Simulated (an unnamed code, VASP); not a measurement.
TaN: VASP beside the unnamed code

```
Ta N
1.0
     5.35179    0.00000    0.00000
    -2.67589    4.63478    0.00000
     0.00000    0.00000    2.74659
Ta N
3 3
Direct
  0.00000 0.00000 0.00000
  0.33333 0.66667 0.50000
  0.66667 0.33333 0.50000
  0.50000 0.00000 0.00000
  0.50000 0.50000 0.00000
  0.00000 0.50000 0.00000
```

Alike in both runs: task single point; functional PBEsol; k mesh 12 × 12 × 18; occupations gaussian, width 0.15 eV; no spin polarisation.

|  | VASP | unnamed code |
| --- | --- | --- |
| version | VASP 6.6.1 | unnamed code |
| potentials or method | VASP PAW PBE potentials, release 64 (Ta_sv_GW, N) | scalar-relativistic, plane waves, PAW |
| plane-wave cutoff (eV) | 700 | 420 |
| valence electrons in the cell | 54 | 54 |

|  | VASP | unnamed code | unnamed code less VASP |
| --- | --- | --- | --- |
| gap on the k mesh at the Fermi level (eV) | none | none | - |
| pressure (GPa) | 8.5 | 8.4 | -0.15 |
| traceless stress, the component that is largest in VASP (GPa) | 28.42 | 28.34 | -0.076 |

VASP's potentials were made for PBE, not for PBEsol. A gap of «none» marks a metal or a gap that the smearing closes. With one functional, cell and mesh, what is left measures potentials, basis and numerics.

Neither program's run includes spin-orbit coupling.

Cost of the runs:

|  | VASP | unnamed code |
| --- | --- | --- |
| wall time | not given | 18 s |
| run on | 1 core | 1 thread |
| processor | Intel Xeon Platinum 8488C (Sapphire Rapids) | Arm Neoverse V2 |
| launch command | `mpirun -np 1 vasp_std > vasp.out` | `dft run input.yaml --threads 1 --pin off --max-ram 2560MiB --backend cpu --events-out ev --progress --plain --runs-dir out` |

Each run was timed once on a shared host, so it is rough. A run may also have computed things that aren't shown. The unnamed code was a development build.
